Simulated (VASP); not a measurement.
# ZrB2 (P6/mmm) in VASP: a series of runs

The runs below take ZrB2 through electric field gradients, with LDA.

All numbers are computed with VASP 6.6.1; they aren't measurements. Logs are shortened: lines on timing, memory, paths and dates and some standing lists are left out, and cuts for length are marked.

## 1. The cell of the first run

The structure is hexagonal, space group P6/mmm (No. 191). Conventional cell: a = 3.165 Å, b = 3.165 Å, c = 3.485 Å, α = 90.00°, β = 90.00°, γ = 120.00°. Within 3.3 Å of Zr (site symmetry 6/mmm) lie 12 B at 2.52 Å and 6 Zr at 3.16 Å. Within 2.4 Å of B (site symmetry -6m2) lie 3 B at 1.83 Å.

## 2. Electric field gradients, LDA (zz strain of -1 %)

The input, INCAR:

```
ALGO = Normal
EDIFF = 1E-8
ENCUT = 420
GGA_COMPAT = False
ISIF = 2
ISMEAR = -1
LASPH = True
LCHARG = False
LEFG = True
LREAL = False
LWAVE = False
NBANDS = 16
NELM = 120
PREC = Accurate
SIGMA = 0.05
```

The input, KPOINTS:

```
k-points
0
Gamma
  12 12 9
```

The input, POSCAR:

```
ZrB2
1.0
    3.1649998255      0.0000000000      0.0000000000
   -1.5824999128      2.7409702519      0.0000000000
    0.0000000000      0.0000000000      3.4848000000
Zr B
1 2
Direct
    0.0000000000      0.0000000000      0.0000000000
    0.3333333333      0.6666666667      0.5000000000
    0.6666666667      0.3333333333      0.5000000000
```

Potentials or basis: VASP PAW LDA potentials, release 64 (Zr_sv, B).

Started as:

```sh
$ cat potpaw_LDA.64/Zr_sv/POTCAR potpaw_LDA.64/B/POTCAR > POTCAR
$ mpirun -np 1 vasp_std > vasp.out
```

OUTCAR:

```text
EDIFF = 1E-8
   ENCUT = 420
   ISIF = 2
   ISMEAR = -1
   LASPH = True
   LREAL = False
   NELM = 120
   PREC = Accurate

 ion  position               nearest neighbor table
   1  0.000  0.000  0.000-   2 2.52   3 2.52   2 2.52   3 2.52   3 2.52   3 2.52   2 2.52   2 2.52
                             3 2.52   3 2.52   2 2.52   2 2.52
   2  0.333  0.667  0.500-   3 1.83   3 1.83   3 1.83   1 2.52   1 2.52   1 2.52   1 2.52   1 2.52
                             1 2.52
   3  0.667  0.333  0.500-   2 1.83   2 1.83   2 1.83   1 2.52   1 2.52   1 2.52   1 2.52   1 2.52
                             1 2.52

  LATTYP: Found a hexagonal cell.
 ALAT       =     3.1649998255
 C/A-ratio  =     1.1010427147

  Lattice vectors:

 A1 = (   3.1649998255,   0.0000000000,   0.0000000000)
 A2 = (  -1.5824999128,   2.7409702519,   0.0000000000)
 A3 = (   0.0000000000,   0.0000000000,   3.4848000000)

Analysis of symmetry for initial positions (statically):
=====================================================================
 Subroutine PRICEL returns:
 Original cell was already a primitive cell.

 Routine SETGRP: Setting up the symmetry group for a
 hexagonal supercell.

 Subroutine GETGRP returns: Found 24 space group operations
 (whereof 24 operations were pure point group operations)
 out of a pool of 24 trial point group operations.

The static configuration has the point symmetry D_6h.

Analysis of symmetry for dynamics (positions and initial velocities):
=====================================================================
 Subroutine PRICEL returns:
 Original cell was already a primitive cell.

 Routine SETGRP: Setting up the symmetry group for a
 hexagonal supercell.

 Subroutine GETGRP returns: Found 24 space group operations
 (whereof 24 operations were pure point group operations)
 out of a pool of 24 trial point group operations.

The dynamic configuration has the point symmetry D_6h.

 Subroutine INISYM returns: Found 24 space group operations
 (whereof 24 operations are pure point group operations),
 and found     1 'primitive' translations

----------------------------------------------------------------------------------------

                                     Primitive cell

  volume of cell :      30.2312

  direct lattice vectors                    reciprocal lattice vectors
     3.164999825  0.000000000  0.000000000     0.315955784  0.182417157  0.000000000
    -1.582499913  2.740970252  0.000000000     0.000000000  0.364834313  0.000000000
     0.000000000  0.000000000  3.484800000     0.000000000  0.000000000  0.286960514

  length of vectors
     3.164999825  3.164999826  3.484800000     0.364834313  0.364834313  0.286960514

  position of ions in fractional coordinates (direct lattice)
     0.000000000  0.000000000  0.000000000
     0.333333333  0.666666667  0.500000000
     0.666666667  0.333333333  0.500000000

  ion indices of the primitive-cell ions
   primitive index   ion index
                 1           1
                 2           2
                 3           3

----------------------------------------------------------------------------------------

 KPOINTS: k-points

Automatic generation of k-mesh.
 Grid dimensions read from file:
 generate k-points for:   12   12    9

 Generating k-lattice:

  Cartesian coordinates                     Fractional coordinates (reciprocal lattice)
     0.026329649  0.015201430  0.000000000     0.083333333 -0.000000000  0.000000000
     0.000000000  0.030402859  0.000000000     0.000000000  0.083333333  0.000000000
     0.000000000  0.000000000  0.031884502     0.000000000  0.000000000  0.111111111

  Length of vectors
     0.030402859  0.030402859  0.031884502

  Shift w.r.t. Gamma in fractional coordinates (k-lattice)
     0.000000000  0.000000000  0.000000000

 Subroutine IBZKPT returns following result:
 ===========================================

 Found     95 irreducible k-points:

 Following reciprocal coordinates:
            Coordinates               Weight
  0.000000  0.000000  0.000000      1.000000
  0.083333  0.000000  0.000000      6.000000
  0.166667  0.000000  0.000000      6.000000
  0.250000  0.000000  0.000000      6.000000
  0.333333  0.000000  0.000000      6.000000
  0.416667  0.000000  0.000000      6.000000
[... 16 lines left out ...]
  0.250000  0.000000  0.111111     12.000000
  0.333333  0.000000  0.111111     12.000000
 [... further k-points ...]
   k-points           NKPTS =     95   k-points in BZ     NKDIM =     95   number of bands    NBANDS=     16
   number of dos      NEDOS =    301   number of ions     NIONS =      3
   total plane-waves  NPLWV =  13824
   dimension x,y,z NGX =    24 NGY =   24 NGZ =   24
   dimension x,y,z NGXF=    48 NGYF=   48 NGZF=   48
   ions per type =               1   2
   NGX,Y,Z   is equivalent  to a cutoff of  12.61, 12.61, 11.45 a.u.
   NGXF,Y,Z  is equivalent  to a cutoff of  25.21, 25.21, 22.90 a.u.
 SYSTEM =  unknown system
   PREC   = accura    normal or accurate (medium, high low for compatibility)
   ISTART =      0    job   : 0-new  1-cont  2-samecut
   ICHARG =      2    charge: 1-file 2-atom 10-const
   ISPIN  =      1    spin polarized calculation?
   LNONCOLLINEAR =      F non collinear calculations
   LSORBIT =      F    spin-orbit coupling
   LASPH  =      T    aspherical Exc in radial PAW
   ENCUT  =  420.0 eV  30.87 Ry    5.56 a.u.   5.29  5.29  5.82*2*pi/ulx,y,z
   NELM   =    120;   NELMIN=  2; NELMDL= -5     # of ELM steps
   EDIFF  = 0.1E-07   stopping-criterion for ELM
   LREAL  =      F    real-space projection
   EDIFFG = 0.1E-06   stopping-criterion for IOM
   NSW    =      0    number of steps for IOM
   IBRION =     -1    ionic relax: 0-MD 1-quasi-New 2-CG
   NFREE  =      0    steps in history (QN), initial steepest desc. (CG)
   ISIF   =      2    stress and relaxation
   ISYM   =      2    0-nonsym 1-usesym 2-fastsym
   POTIM  = 0.5000    time-step for ionic-motion
   TEBEG  =    0.0;   TEEND  =   0.0 temperature during run
   PSTRESS=    0.0 pullay stress
   NELECT =      18.0000    total number of electrons
   NUPDOWN=      -1.0000    fix difference up-down
   EMIN   =  10.00;   EMAX   =-10.00  energy-range for DOS
   EFERMI =   0.00;   METHOD = LEGACY
   ISMEAR =    -1;   SIGMA  =   0.05  broadening in eV -4-tet -1-fermi 0-gaus
   EFERMI_NEDOS =   21; number of points for ismear=-14 and -15
   IALGO  =     38    algorithm
   IMIX   =      4    mixing-type and parameters
     AMIX     =   0.40;   BMIX     =  1.00
     AMIX_MAG =   1.60;   BMIX_MAG =  1.00
  volume/ion in A,a.u.               =      10.08        68.00
  Fermi-wavevector in a.u.,A,eV,Ry     =   1.377253  2.602631 25.807880  1.896826
  Thomas-Fermi vector in A             =   2.502423
   LORBIT       =      0    0 simple, 1 ext, 2 COOP (PROOUT), +10 PAW based schemes
   GGA     = CA    functional components
   LHFCALC =     F    Hartree Fock is set to
   AEXX    =    0.0000 exact exchange contribution
   IVDW    =     0    specifies the selected vdW correction
   LEPSILON=     F    determine dielectric tensor
   LRPA    =     F    only Hartree local field effects (RPA)
 non-spin polarized calculation
  energy-cutoff  :      420.00
  volume of cell :       30.23
 maximum number of plane-waves:       607
 NGX is ok and might be reduce to    24

 number of electron      17.9999999 magnetization

 Free energy of the ion-electron system (eV)
  ---------------------------------------------------
  ext. energy  EPLUGINS =         0.00000000
  ---------------------------------------------------
  free energy    TOTEN  =       -27.47406236 eV

  energy without entropy =      -27.47206569  energy(sigma->0) =      -27.47306403

 E-fermi :  10.7264     XC(G=0): -12.6666

 val. band max:       10.5425245243   @ k =   0.0000   0.0000   0.2222
 cond. band min:      10.7312597910   @ k =   0.1667   0.1667   0.1111
 fundamental gap:      0.1887352668
 Fermi energy:        10.7263822891

 k-point     1 :       0.0000    0.0000    0.0000
  band No.  band energies     occupation
      1     -37.6206      2.00000
      2     -15.9658      2.00000
      3     -15.4024      2.00000
      4     -15.4024      2.00000
      5      -1.9688      2.00000
      6       7.9115      2.00000
[... 8 lines left out ...]
     15      15.7897      0.00000
     16      15.7897      0.00000
[... 419 lines left out ...]
 k-point    24 :       0.3333    0.0000    0.1111
  band No.  band energies     occupation
      1     -37.5261      2.00000
      2     -16.1440      2.00000
      3     -15.8732      2.00000
      4     -15.5663      2.00000
      5       0.0985      2.00000
      6       4.2118      2.00000
[... 8 lines left out ...]
     15      18.4662      0.00000
     16      21.4260      0.00000

 [... further k-points ...]
[... 5 lines left out ...]
  --------------------------------------------------------------------------------------
  -------------------------------------------------------------------------------------
  Total       -1.1427223     -1.1427223     -0.2627784      0.0000000      0.0000000      0.0000000
  in kB      -60.5613289    -60.5613289    -13.9265753      0.0000000      0.0000000      0.0000000
  external PRESSURE =     -45.0164110 kB  Pullay stress =       0.0000000 kB

 VOLUME and BASIS-vectors are now :
 -----------------------------------------------------------------------------
  energy-cutoff  :      420.00
  volume of cell :       30.23
      direct lattice vectors                 reciprocal lattice vectors
     3.164999825  0.000000000  0.000000000     0.315955784  0.182417157  0.000000000
    -1.582499913  2.740970252  0.000000000     0.000000000  0.364834313  0.000000000
     0.000000000  0.000000000  3.484800000     0.000000000  0.000000000  0.286960514

 POSITION                                       TOTAL-FORCE (eV/Angst)
 -----------------------------------------------------------------------------------
      0.00000      0.00000      0.00000         0.000000      0.000000      0.000000
     -0.00000      1.82731      1.74240        -0.000000      0.000000      0.000000
      1.58250      0.91366      1.74240         0.000000      0.000000      0.000000
 -----------------------------------------------------------------------------------
    total drift:                               -0.000000      0.000000      0.000000

  FREE ENERGIE OF THE ION-ELECTRON SYSTEM (eV)
  ---------------------------------------------------
  free  energy   TOTEN  =       -27.4740623604 eV

  energy  without entropy=      -27.4720656907  energy(sigma->0) =      -27.47306403

 Electric field gradients (V/A^2)
---------------------------------------------------------------------
 ion       V_xx      V_yy      V_zz      V_xy      V_xz      V_yz
---------------------------------------------------------------------
   1     -21.757   -21.757    43.515    -0.000    -0.000    -0.000
   2      -0.607    -0.607     1.213    -0.000     0.000    -0.000
   3      -0.607    -0.607     1.213    -0.000     0.000     0.000
---------------------------------------------------------------------

 Electric field gradients after diagonalization (V/A^2)
 (convention: |V_zz| > |V_xx| > |V_yy|)
----------------------------------------------------------------------
 ion       V_xx      V_yy      V_zz     asymmetry (V_yy - V_xx)/ V_zz
----------------------------------------------------------------------
   1     -21.758   -21.757    43.515       0.000
   2      -0.607    -0.607     1.213       0.000
   3      -0.607    -0.607     1.213       0.000
----------------------------------------------------------------------

           NMR quadrupolar parameters

 Cq : quadrupolar parameter    Cq=e*Q*V_zz/h
 eta: asymmetry parameters     (V_yy - V_xx)/ V_zz
 Q  : nuclear electric quadrupole moment in mb (millibarn)
----------------------------------------------------------------------
 ion       Cq(MHz)       eta       Q (mb)
----------------------------------------------------------------------
   1       0.105       0.000       1.000
   2       0.003       0.000       1.000
   3       0.003       0.000       1.000
----------------------------------------------------------------------
```

Wall time 23 s (1 thread of Intel Xeon 8481C, shared host); peak memory 0.15 GiB.

Results:

| Property | Result |
| --- | --- |
| Free energy | -27.4741 eV |
| Pressure | -4.5 GPa |
| Band gap on the k mesh | zero (bands 9 and 10 overlap by 1.16 eV) |
| Largest electric field gradient by atom | Zr +43.5; B +1.2 V/Å² |

Electric field gradients, principal values (V/Å²):
```
atom    least   middle  greatest (by size)
1 Zr  -21.757  -21.758              43.515
 2 B   -0.607   -0.607               1.213
 3 B   -0.607   -0.607               1.213
```

Caveat: the cell differs from its parent crystal (zz strain of -1 %); the cell stands under tension; without QUAD_EFG the Cq values of the log hold for a quadrupole moment of 1 mb, not for the nuclei.

## 3. Electric field gradients, LDA (zz strain of +1 %)

The input, INCAR:

```
SYSTEM = ZrB2
PREC = Accurate ; ENCUT = 420
EDIFF = 1E-8 ; ISMEAR = -1
SIGMA = 0.05 ; LREAL = .False.
LASPH = .True. ; NELM = 120
ALGO = Normal ; ISIF = 2
LWAVE = .False. ; LCHARG = .False.
GGA = CA ; LEFG = .True.
NBANDS = 16 ; GGA_COMPAT = .False.
```

The input, KPOINTS:

```
Automatic mesh
0
Gamma
  12 12 9
  0 0 0
```

POSCAR, as its differences from that of step 2:

```diff
@@ -4,3 +4,3 @@
    -1.5824999128      2.7409702519      0.0000000000
-    0.0000000000      0.0000000000      3.4848000000
+    0.0000000000      0.0000000000      3.5552000000
 Zr B
```

Potentials or basis: VASP PAW LDA potentials, release 64 (Zr_sv, B).

Started as:

```sh
$ cat potpaw_LDA.64/Zr_sv/POTCAR potpaw_LDA.64/B/POTCAR > POTCAR
$ mpirun -np 1 vasp_std > vasp.out
```

OUTCAR:

```text
SYSTEM = ZrB2
   PREC = Accurate
   ENCUT = 420
   EDIFF = 1E-8
   ISMEAR = -1
   LREAL = .False.
   LASPH = .True.
   NELM = 120
   ISIF = 2
   GGA = CA

 ion  position               nearest neighbor table
   1  0.000  0.000  0.000-   2 2.55   3 2.55   2 2.55   3 2.55   3 2.55   3 2.55   2 2.55   2 2.55
                             3 2.55   3 2.55   2 2.55   2 2.55
   2  0.333  0.667  0.500-   3 1.83   3 1.83   3 1.83   1 2.55   1 2.55   1 2.55   1 2.55   1 2.55
                             1 2.55
   3  0.667  0.333  0.500-   2 1.83   2 1.83   2 1.83   1 2.55   1 2.55   1 2.55   1 2.55   1 2.55
                             1 2.55

  LATTYP: Found a hexagonal cell.
 ALAT       =     3.1649998255
 C/A-ratio  =     1.1232860019

  Lattice vectors:

 A1 = (   3.1649998255,   0.0000000000,   0.0000000000)
 A2 = (  -1.5824999128,   2.7409702519,   0.0000000000)
 A3 = (   0.0000000000,   0.0000000000,   3.5552000000)

Analysis of symmetry for initial positions (statically):
=====================================================================
[... 658 lines left out ...]
 POSITION                                       TOTAL-FORCE (eV/Angst)
 -----------------------------------------------------------------------------------
      0.00000      0.00000      0.00000         0.000000      0.000000      0.000000
     -0.00000      1.82731      1.77760         0.000000     -0.000000      0.000000
      1.58250      0.91366      1.77760        -0.000000      0.000000      0.000000
 -----------------------------------------------------------------------------------
    total drift:                               -0.000000      0.000000      0.000000

  FREE ENERGIE OF THE ION-ELECTRON SYSTEM (eV)
  ---------------------------------------------------
  free  energy   TOTEN  =       -27.4519853947 eV

  energy  without entropy=      -27.4499637859  energy(sigma->0) =      -27.45097459

 Electric field gradients (V/A^2)
---------------------------------------------------------------------
 ion       V_xx      V_yy      V_zz      V_xy      V_xz      V_yz
---------------------------------------------------------------------
   1     -23.041   -23.041    46.082    -0.000    -0.000    -0.000
   2      -1.167    -1.167     2.334    -0.000     0.000    -0.000
   3      -1.167    -1.167     2.334    -0.000     0.000     0.000
---------------------------------------------------------------------

 Electric field gradients after diagonalization (V/A^2)
 (convention: |V_zz| > |V_xx| > |V_yy|)
----------------------------------------------------------------------
 ion       V_xx      V_yy      V_zz     asymmetry (V_yy - V_xx)/ V_zz
----------------------------------------------------------------------
   1     -23.041   -23.041    46.082       0.000
   2      -1.167    -1.167     2.334       0.000
   3      -1.167    -1.167     2.334       0.000
----------------------------------------------------------------------

           NMR quadrupolar parameters

 Cq : quadrupolar parameter    Cq=e*Q*V_zz/h
 eta: asymmetry parameters     (V_yy - V_xx)/ V_zz
 Q  : nuclear electric quadrupole moment in mb (millibarn)
----------------------------------------------------------------------
 ion       Cq(MHz)       eta       Q (mb)
----------------------------------------------------------------------
   1       0.111       0.000       1.000
   2       0.006       0.000       1.000
   3       0.006       0.000       1.000
----------------------------------------------------------------------
```

stdout:

```text
POSCAR found type information on POSCAR ZrB
 POSCAR found :  2 types and       3 ions
 scaLAPACK will be used
 LDA part: xc-table for (Slater(with rela. corr.)+CA(PZ))
 , standard interpolation
 POSCAR, INCAR and KPOINTS ok, starting setup
 FFT: planning ... GRIDC
 FFT: planning ... GRID_SOFT
 FFT: planning ... GRID
 WAVECAR not read
 entering main loop
ion   1

ion   2

ion   3
```

It took 22 s on 1 thread of Intel Xeon 8481C, shared host; peak memory 0.15 GiB.

What came out:

```
Free energy                             : -27.4520 eV
Pressure                                : -8.9 GPa
Band gap on the k mesh                  : zero (bands 9 and 10 overlap by 1.34 eV)
Largest electric field gradient by atom : Zr +46.1; B +2.3 V/Å²
```

Stress tensor (GPa, compression positive):
```
 -8.29   0.00   0.00
  0.00  -8.29   0.00
  0.00   0.00 -10.23
```

Levels at points of the mesh, in eV from the Fermi level:
```tsv
k point	band 7	band 8	band 9	band 10	band 11	band 12
(0.00, 0.00, 0.00)	-2.63	-2.63	-2.42	3.29	3.29	4.00
(0.50, 0.00, 0.00)	-3.99	-3.08	-2.74	2.15	2.20	4.88
```

Electric field gradients, principal values (V/Å²):
```csv
atom,least,middle,greatest (by size)
1 Zr,-23.041,-23.041,46.082
2 B,-1.167,-1.167,2.334
3 B,-1.167,-1.167,2.334
```

Caveat: the cell differs from its parent crystal (zz strain of +1 %); the cell stands under tension; without QUAD_EFG the Cq values of the log hold for a quadrupole moment of 1 mb, not for the nuclei.

(Part 1 of 2 ends here.)

The gap in the log of VASP goes by the Fermi energy; the results here count the filled bands.